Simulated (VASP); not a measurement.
# Te2Pb (Fm-3m) in VASP: single point with r2SCAN

Aim: the single point of Te2Pb with r2SCAN.

Program: VASP 6.6.1. These are calculated values, not measurements. Logs are shortened: lines on timing, memory, paths and dates and some standing lists are left out, and cuts for length are marked.

## 1. The cell of the first run

Symmetry: Fm-3m, No. 225, cubic system. The conventional cell has a = 7.593 Å, b = 7.593 Å, c = 7.593 Å, α = 90.00°, β = 90.00°, γ = 90.00°. Within 4.3 Å of Pb (site symmetry m-3m) lie 8 Te at 3.29 Å. Te (site symmetry -43m) has 4 Pb at 3.29 Å and 6 Te at 3.80 Å within 4.3 Å.

## 2. Single point, r2SCAN

Input file POSCAR:

```
Te2Pb
1.0
    0.0000000000      3.7966139176      3.7966139176
    3.7966139176      0.0000000000      3.7966139176
    3.7966139176      3.7966139176      0.0000000000
Pb Te
1 2
Direct
    0.0000000000      0.0000000000      0.0000000000
    0.2500000000      0.2500000000      0.2500000000
    0.7500000000      0.7500000000      0.7500000000
```

Input file INCAR.step1:

```
PREC = Accurate ; ENCUT = 550
ISMEAR = -1 ; SIGMA = 0.02
LREAL = False ; LASPH = True
NELM = 120 ; NBANDS = 20
GGA = PE ; ALGO = Normal
EDIFF = 1E-5 ; LWAVE = True
LCHARG = False ; GGA_COMPAT = False
```

Input file INCAR.step2:

```
PREC = Accurate ; ENCUT = 550
EDIFF = 1E-6 ; ISMEAR = -1
SIGMA = 0.02 ; LREAL = False
LASPH = True ; NELM = 120
ALGO = Normal ; ISIF = 2
LWAVE = False ; LCHARG = True
METAGGA = R2SCAN ; LMIXTAU = True
LELF = True ; LVHAR = True
NBANDS = 20 ; ISTART = 1
GGA_COMPAT = False
```

Input file KPOINTS:

```
Automatic mesh
0
Gamma
  4 4 4
```

Potentials or basis: VASP PAW PBE potentials, release 64 (Pb_d, Te).

On the command line:

```console
$ cat potpaw_PBE.64/Pb_d/POTCAR potpaw_PBE.64/Te/POTCAR > POTCAR
$ cp INCAR.step1 INCAR
$ mpirun -np 1 vasp_std > vasp.out
$ cp INCAR.step2 INCAR
$ mpirun -np 1 vasp_std > vasp.out
```

OUTCAR:

```text
PREC = Accurate
   ENCUT = 550
   EDIFF = 1E-6
   ISMEAR = -1
   LREAL = False
   LASPH = True
   NELM = 120
   ISIF = 2
   METAGGA = R2SCAN
   ISTART = 1

 ion  position               nearest neighbor table
   1  0.000  0.000  0.000-   3 3.29   3 3.29   3 3.29   2 3.29   3 3.29   2 3.29   2 3.29   2 3.29

   2  0.250  0.250  0.250-   1 3.29   1 3.29   1 3.29   1 3.29
   3  0.750  0.750  0.750-   1 3.29   1 3.29   1 3.29   1 3.29

  LATTYP: Found a face centered cubic cell.
 ALAT       =     7.5932278352

  Lattice vectors:

 A1 = (   0.0000000000,   3.7966139176,   3.7966139176)
 A2 = (   3.7966139176,   0.0000000000,   3.7966139176)
 A3 = (   3.7966139176,   3.7966139176,   0.0000000000)

Analysis of symmetry for initial positions (statically):
=====================================================================
 Subroutine PRICEL returns:
 Original cell was already a primitive cell.

 Routine SETGRP: Setting up the symmetry group for a
 face centered cubic supercell.

 Subroutine GETGRP returns: Found 48 space group operations
 (whereof 48 operations were pure point group operations)
 out of a pool of 48 trial point group operations.

The static configuration has the point symmetry O_h .

Analysis of symmetry for dynamics (positions and initial velocities):
=====================================================================
 Subroutine PRICEL returns:
 Original cell was already a primitive cell.

 Routine SETGRP: Setting up the symmetry group for a
 face centered cubic supercell.

 Subroutine GETGRP returns: Found 48 space group operations
 (whereof 48 operations were pure point group operations)
 out of a pool of 48 trial point group operations.

The dynamic configuration has the point symmetry O_h .

 Subroutine INISYM returns: Found 48 space group operations
 (whereof 48 operations are pure point group operations),
 and found     1 'primitive' translations

----------------------------------------------------------------------------------------

                                     Primitive cell

  volume of cell :     109.4509

  direct lattice vectors                    reciprocal lattice vectors
     0.000000000  3.796613918  3.796613918    -0.131696299  0.131696299  0.131696299
     3.796613918  0.000000000  3.796613918     0.131696299 -0.131696299  0.131696299
     3.796613918  3.796613918  0.000000000     0.131696299  0.131696299 -0.131696299

  length of vectors
     5.369222893  5.369222893  5.369222893     0.228104680  0.228104680  0.228104680

  position of ions in fractional coordinates (direct lattice)
     0.000000000  0.000000000  0.000000000
     0.250000000  0.250000000  0.250000000
     0.750000000  0.750000000  0.750000000

  ion indices of the primitive-cell ions
   primitive index   ion index
                 1           1
                 2           2
                 3           3

----------------------------------------------------------------------------------------

 KPOINTS: Automatic mesh

Automatic generation of k-mesh.
 Grid dimensions read from file:
 generate k-points for:    4    4    4

 Generating k-lattice:

  Cartesian coordinates                     Fractional coordinates (reciprocal lattice)
    -0.032924075  0.032924075  0.032924075     0.250000000  0.000000000  0.000000000
     0.032924075 -0.032924075  0.032924075     0.000000000  0.250000000  0.000000000
     0.032924075  0.032924075 -0.032924075     0.000000000  0.000000000  0.250000000

  Length of vectors
     0.057026170  0.057026170  0.057026170

  Shift w.r.t. Gamma in fractional coordinates (k-lattice)
     0.000000000  0.000000000  0.000000000

 Subroutine IBZKPT returns following result:
 ===========================================

 Found      8 irreducible k-points:

 Following reciprocal coordinates:
            Coordinates               Weight
  0.000000  0.000000  0.000000      1.000000
  0.250000  0.000000  0.000000      8.000000
  0.500000  0.000000  0.000000      4.000000
  0.250000  0.250000  0.000000      6.000000
  0.500000  0.250000  0.000000     24.000000
 -0.250000  0.250000  0.000000     12.000000
  0.500000  0.500000  0.000000      3.000000
 -0.250000  0.500000  0.250000      6.000000
   k-points           NKPTS =      8   k-points in BZ     NKDIM =      8   number of bands    NBANDS=     20
   number of dos      NEDOS =    301   number of ions     NIONS =      3
   total plane-waves  NPLWV =  74088
   dimension x,y,z NGX =    42 NGY =   42 NGZ =   42
   dimension x,y,z NGXF=    84 NGYF=   84 NGZF=   84
   ions per type =               1   2
   NGX,Y,Z   is equivalent  to a cutoff of  13.00, 13.00, 13.00 a.u.
   NGXF,Y,Z  is equivalent  to a cutoff of  26.01, 26.01, 26.01 a.u.
 SYSTEM =  unknown system
   PREC   = accura    normal or accurate (medium, high low for compatibility)
   ISTART =      1    job   : 0-new  1-cont  2-samecut
   ICHARG =      0    charge: 1-file 2-atom 10-const
   ISPIN  =      1    spin polarized calculation?
   LNONCOLLINEAR =      F non collinear calculations
   LSORBIT =      F    spin-orbit coupling
   LASPH  =      T    aspherical Exc in radial PAW
   ENCUT  =  550.0 eV  40.42 Ry    6.36 a.u.  10.27 10.27 10.27*2*pi/ulx,y,z
   NELM   =    120;   NELMIN=  2; NELMDL=  0     # of ELM steps
   EDIFF  = 0.1E-05   stopping-criterion for ELM
   LREAL  =      F    real-space projection
   EDIFFG = 0.1E-04   stopping-criterion for IOM
   NSW    =      0    number of steps for IOM
   IBRION =     -1    ionic relax: 0-MD 1-quasi-New 2-CG
   NFREE  =      0    steps in history (QN), initial steepest desc. (CG)
   ISIF   =      2    stress and relaxation
   ISYM   =      2    0-nonsym 1-usesym 2-fastsym
   POTIM  = 0.5000    time-step for ionic-motion
   TEBEG  =    0.0;   TEEND  =   0.0 temperature during run
   PSTRESS=    0.0 pullay stress
   NELECT =      26.0000    total number of electrons
   NUPDOWN=      -1.0000    fix difference up-down
   EMIN   =  10.00;   EMAX   =-10.00  energy-range for DOS
   EFERMI =   0.00;   METHOD = LEGACY
   ISMEAR =    -1;   SIGMA  =   0.02  broadening in eV -4-tet -1-fermi 0-gaus
   EFERMI_NEDOS =   21; number of points for ismear=-14 and -15
   IALGO  =     38    algorithm
   IMIX   =      4    mixing-type and parameters
     AMIX     =   0.40;   BMIX     =  1.00
     AMIX_MAG =   1.60;   BMIX_MAG =  1.00
  volume/ion in A,a.u.               =      36.48       246.20
  Fermi-wavevector in a.u.,A,eV,Ry     =   1.013895  1.915983 13.986550  1.027982
  Thomas-Fermi vector in A             =   2.147090
   LORBIT       =      0    0 simple, 1 ext, 2 COOP (PROOUT), +10 PAW based schemes
   METAGGA = R2SCAN    functional components
   LHFCALC =     F    Hartree Fock is set to
   AEXX    =    0.0000 exact exchange contribution
   IVDW    =     0    specifies the selected vdW correction
   LEPSILON=     F    determine dielectric tensor
   LRPA    =     F    only Hartree local field effects (RPA)
 non-spin polarized calculation
  energy-cutoff  :      550.00
  volume of cell :      109.45
 maximum number of plane-waves:      3250
 NGX is ok and might be reduce to    42

 number of electron      26.0000004 magnetization

 Free energy of the ion-electron system (eV)
  ---------------------------------------------------
  ext. energy  EPLUGINS =         0.00000000
  ---------------------------------------------------
  free energy    TOTEN  =      -106.85624932 eV

  energy without entropy =     -106.84906289  energy(sigma->0) =     -106.85265610

 E-fermi :   4.5661     XC(G=0):  -9.3220

 val. band max:        4.3650888415   @ k =   0.2500   0.2500   0.0000
 cond. band min:       4.5728924120   @ k =   0.2500   0.0000   0.0000
 fundamental gap:      0.2078035705
 Fermi energy:         4.5661427506

 k-point     1 :       0.0000    0.0000    0.0000
  band No.  band energies     occupation
      1     -12.6379      2.00000
      2     -12.6379      2.00000
      3     -12.6379      2.00000
      4     -12.6060      2.00000
      5     -12.6060      2.00000
      6      -7.9550      2.00000
[... 12 lines left out ...]
     19      10.2024      0.00000
     20      10.4813      0.00000

 k-point     2 :       0.2500    0.0000    0.0000
  band No.  band energies     occupation
      1     -12.6444      2.00000
      2     -12.6355      2.00000
      3     -12.6354      2.00000
      4     -12.6060      2.00000
      5     -12.6060      2.00000
      6      -7.5695      2.00000
[... 12 lines left out ...]
     19      11.4672      0.00000
     20      11.5902      0.00000

 k-point     3 :       0.5000    0.0000    0.0000
  band No.  band energies     occupation
      1     -12.6513      2.00000
      2     -12.6332      2.00000
      3     -12.6332      2.00000
      4     -12.6056      2.00000
      5     -12.6056      2.00000
      6      -6.6657      2.00000
[... 12 lines left out ...]
     19      11.8212      0.00000
     20      11.8212      0.00000

 k-point     4 :       0.2500    0.2500    0.0000
  band No.  band energies     occupation
      1     -12.6492      2.00000
      2     -12.6330      2.00000
      3     -12.6330      2.00000
      4     -12.6073      2.00000
      5     -12.6049      2.00000
      6      -7.4584      2.00000
[... 12 lines left out ...]
     19      11.7483      0.00000
     20      12.0951      0.00000

 k-point     5 :       0.5000    0.2500    0.0000
  band No.  band energies     occupation
      1     -12.6511      2.00000
      2     -12.6354      2.00000
      3     -12.6305      2.00000
      4     -12.6073      2.00000
      5     -12.6049      2.00000
      6      -6.7268      2.00000
[... 12 lines left out ...]
     19      12.1355      0.00000
     20      12.7858      0.00000

 k-point     6 :      -0.2500    0.2500    0.0000
  band No.  band energies     occupation
      1     -12.6448      2.00000
      2     -12.6393      2.00000
      3     -12.6327      2.00000
      4     -12.6061      2.00000
      5     -12.6059      2.00000
      6      -6.9841      2.00000
[... 12 lines left out ...]
     19      12.2142      0.00000
     20      13.3063      0.00000

 k-point     7 :       0.5000    0.5000    0.0000
  band No.  band energies     occupation
      1     -12.6605      2.00000
      2     -12.6281      2.00000
      3     -12.6281      2.00000
      4     -12.6086      2.00000
      5     -12.6039      2.00000
      6      -6.6574      2.00000
[... 12 lines left out ...]
     19      11.3974      0.00000
     20      12.6877      0.00000

 k-point     8 :      -0.2500    0.5000    0.2500
  band No.  band energies     occupation
      1     -12.6446      2.00000
      2     -12.6446      2.00000
      3     -12.6280      2.00000
      4     -12.6074      2.00000
      5     -12.6050      2.00000
      6      -6.2554      2.00000
[... 12 lines left out ...]
     19      12.6376      0.00000
     20      12.6376      0.00000

------------------------ aborting loop because EDIFF is reached ----------------------------------------

  FORCE on cell =-STRESS in cart. coord.  units (eV):
  Direction    XX          YY          ZZ          XY          YZ          ZX
  --------------------------------------------------------------------------------------
  -------------------------------------------------------------------------------------
  Total        0.0174079      0.0174079      0.0174079     -0.0000000      0.0000000     -0.0000000
  in kB        0.2548230      0.2548230      0.2548230     -0.0000000      0.0000000     -0.0000000
  external PRESSURE =       0.2548230 kB  Pullay stress =       0.0000000 kB

 VOLUME and BASIS-vectors are now :
 -----------------------------------------------------------------------------
  energy-cutoff  :      550.00
  volume of cell :      109.45
      direct lattice vectors                 reciprocal lattice vectors
     0.000000000  3.796613918  3.796613918    -0.131696299  0.131696299  0.131696299
     3.796613918  0.000000000  3.796613918     0.131696299 -0.131696299  0.131696299
     3.796613918  3.796613918  0.000000000     0.131696299  0.131696299 -0.131696299

 POSITION                                       TOTAL-FORCE (eV/Angst)
 -----------------------------------------------------------------------------------
      0.00000      0.00000      0.00000         0.000000     -0.000000     -0.000000
      1.89831      1.89831      1.89831         0.000000      0.000000      0.000000
      5.69492      5.69492      5.69492        -0.000000     -0.000000     -0.000000
 -----------------------------------------------------------------------------------
    total drift:                               -0.000000      0.000000      0.000000

  FREE ENERGIE OF THE ION-ELECTRON SYSTEM (eV)
  ---------------------------------------------------
  free  energy   TOTEN  =      -106.8562493182 eV

  energy  without entropy=     -106.8490628889  energy(sigma->0) =     -106.85265610
```

Wall time 92 s (1 thread of Intel Xeon 8481C, shared host); peak memory 0.28 GiB.

Results:

```yaml
Free_energy: -106.8562 eV
Pressure: 0.0 GPa
Band_gap_on_the_k_mesh: zero (bands 13 and 14 overlap by 1.88 eV)
```

Levels at points of the mesh, in eV from the Fermi level:
| k point | band 11 | band 12 | band 13 | band 14 | band 15 | band 16 |
| --- | --- | --- | --- | --- | --- | --- |
| (0.00, 0.00, 0.00) | -2.35 | -1.15 | -1.15 | -1.15 | 2.02 | 2.02 |
| (0.50, 0.00, 0.00) | -2.28 | -1.59 | -1.59 | 0.23 | 3.66 | 3.66 |
| (0.50, 0.50, 0.00) | -1.88 | 0.52 | 0.52 | 0.98 | 2.66 | 4.63 |

Caveat: the structure was generated, so it needn't be the stable form of Te2Pb; the PAW data sets were made with another functional, which shifts forces and pressure a little; spin-orbit coupling is left out, which moves the levels of the heavy elements.

The gap in the log of VASP goes by the Fermi energy; the results here count the filled bands.